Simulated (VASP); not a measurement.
P:

```xyz
4
Lattice="1.6587 -5.5012 0.0000 1.6587 5.5012 0.0000 0.0000 0.0000 4.5737" Properties=species:S:1:pos:R:3 pbc="T T T"
P     1.6587   -4.4466    2.6931
P     1.6587    4.4466    1.8806
P     1.6587   -1.0547    0.4062
P     1.6587    1.0547    4.1675
```

Base run:

- Program: VASP 6.6.1
- Functional: r2SCAN
- Potentials or basis: VASP PAW PBE potentials, release 64 (P)
- Cutoff: 520 eV
- k mesh: 8 × 8 × 6
- Occupations: fermi-dirac, width 0.05 eV
- Spin: no spin polarisation

Its results: band gap on the k mesh 0.29 eV; pressure -1.5 GPa; largest force 0.170 eV/Å.

The run is repeated on the same cell with these changes: functional from r2SCAN to PBEsol. What comes out?

Band gap on the k mesh 0.05 eV; pressure -2.1 GPa; largest force 0.152 eV/Å.

Caveats: the PAW data sets were made with another functional, which shifts forces and pressure a little.

A k mesh can miss the band edges.

Of two timed runs behind this (inputs of 4 atoms), the shorter took 1.9 min of wall time and the longer 4.7 min, on one MPI rank of Intel Xeon 6975P-C (Granite Rapids) or Intel Xeon Platinum 8259CL (Skylake/Cascade Lake). The hosts were shared with other jobs, which can slow a run.
